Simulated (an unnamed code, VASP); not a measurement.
Ca3P2O8 in VASP and in the unnamed code

```
Ca P O
1.0
     2.61633    1.51054    6.18857
    -2.61633    1.51054    6.18857
     0.00000   -3.02108    6.18857
Ca P O
3 2 8
Direct
  0.00000 0.00000 0.00000
  0.20309 0.20309 0.20309
  0.79691 0.79691 0.79691
  0.40515 0.40515 0.40515
  0.59485 0.59485 0.59485
  0.72827 0.72827 0.24383
  0.72827 0.24383 0.72827
  0.24383 0.72827 0.72827
  0.75617 0.27173 0.27173
  0.27173 0.27173 0.75617
  0.32264 0.32264 0.32264
  0.67736 0.67736 0.67736
  0.27173 0.75617 0.27173
```

Alike in both runs: task single point; functional PBEsol; k mesh 3 × 3 × 3; occupations gaussian, width 0.02 eV; no spin polarisation.

|  | VASP | unnamed code |
| --- | --- | --- |
| version | VASP 6.6.1 | unnamed code |
| potentials or method | VASP PAW PBE potentials, release 64 (Ca_sv, P, O) | scalar-relativistic, plane waves, PAW |
| plane-wave cutoff (eV) | 600 | 420 |
| valence electrons in the cell | 88 | 88 |

VASP gave:

- gap on the k mesh at the Fermi level (eV): 5.57
- least direct gap on the mesh (eV): 5.57
- pressure (GPa): 0.0
- traceless stress, the component that is largest in VASP (GPa): 0.07
- rms of the force components (eV/Å): 0.013

Q: Estimate the unnamed code's values.

A: gap on the k mesh at the Fermi level (eV): 5.58; least direct gap on the mesh (eV): 5.58; pressure (GPa): 0.0; traceless stress, the component that is largest in VASP (GPa): -0.01; rms of the force components (eV/Å): 0.002.

VASP's potentials were made for PBE, not for PBEsol, and the unnamed code warns of the same on its side. Atom by atom the forces differ by 0.012 eV/Å (rms over components).

The k mesh is coarse, so the values compare programs but aren't converged.

How long it took:

|  | VASP | unnamed code |
| --- | --- | --- |
| wall time | not given | 1.5 s |
| run on | 1 core | 4 threads |
| processor | Intel Xeon (Emerald Rapids) | Intel Xeon at 2.3 GHz |
| launch command | `mpirun -np 1 vasp_std > vasp.out` | `dft run input.yaml --threads 4 --pin off --max-ram 6144MiB --backend cpu --events-out ev --progress --plain --runs-dir out` |

Each time is that of a single run on a shared host, so it is rough. A run may also have computed things that aren't shown. The unnamed code was a development build. These times show the scale of the cost.
